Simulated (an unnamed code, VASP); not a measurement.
**One calculation of Te, two programs**

Contents of INCAR:

```
PREC = Accurate
ENCUT = 520
EDIFF = 1E-8
ISMEAR = -1
SIGMA = 0.05
LREAL = False
LASPH = True
NELM = 80
ALGO = Normal
ISIF = 2
LWAVE = False
LCHARG = False
GGA = PE
LEFG = True
NBANDS = 16
```

File KPOINTS:

```
regular mesh
0
Gamma
  8 8 8
```

The input POSCAR:

```
Te
1.0
    4.2459560000     -2.3923705000     -0.0093145000
    4.2222440000      2.3500295000     -0.0330265000
   -0.1502367500     -0.0191345000      3.9580022500
Te
3
Direct
    0.6760000000      0.6760000000      0.6750000000
    0.3240000000      0.3240000000      0.3250000000
    0.0000000000      0.0000000000      0.0000000000
```

Input for the unnamed code:

```yaml
crystal:
  lattice:
    - [4.245956, -2.3923705, -0.0093145]
    - [4.222244, 2.3500295, -0.0330265]
    - [-0.15023675, -0.0191345, 3.95800225]
  atoms:
    - { symbol: Te, position: [0.676, 0.676, 0.675] }
    - { symbol: Te, position: [0.324, 0.324, 0.325] }
    - { symbol: Te, position: [0.0, 0.0, 0.0] }
kpoints:
  mp_grid: { grid: [8, 8, 8] }
scf:
  occupations: { method: fermi_dirac, width: 0.05 }
hamiltonian:
  xc: pbe
  pseudopotentials: { kind: all_electron, datasets: crystal }
output:
  forces: true
  stress: true
  eigenvalues: true
  efg: { contact_densities: true }
```

Change from the starting cell: equal xy, yz and zx shear strains of -1 %, crystal datasets.

Alike in both runs: task electric field gradients; functional PBE; k mesh 8 × 8 × 8; occupations fermi-dirac, width 0.05 eV; no spin polarisation.

```csv
,VASP,unnamed code
version,VASP 6.6.1,unnamed code
potentials or method,"VASP PAW PBE potentials, release 64 (Te), cutoff 520 eV","all-electron PAW with datasets made for the crystal, scalar-relativistic"
```

The unnamed code gave:

| Quantity | Value |
| --- | --- |
| pressure (GPa) | 9.4 |
| traceless stress, the component that is largest in VASP (GPa) | 1.49 |
| rms of the force components (eV/Å) | 0.246 |
| size of Vzz on the site where it differs most (V/Å²) | 324.5 |

Task: Which values does VASP return?

Result: Pressure (GPa): 9.4; traceless stress, the component that is largest in VASP (GPa): 1.49; rms of the force components (eV/Å): 0.248; size of Vzz on the site where it differs most (V/Å²): 312.8.

Atom by atom the forces differ by 0.002 eV/Å (rms over components). The unnamed code ran all-electron here, and VASP with PAW potentials.

Neither program's run includes spin-orbit coupling.

Run times:

- unnamed code: 26 s of wall time on 1 thread of an Arm Neoverse V1, started by `dft run input.yaml --threads 1 --pin off --max-ram 4096MiB --backend cpu --events-out ev --progress --plain --runs-dir out`.

Each time is that of a single run on a shared host, so it is rough. A time includes anything else that the run computed. The unnamed code was a development build.
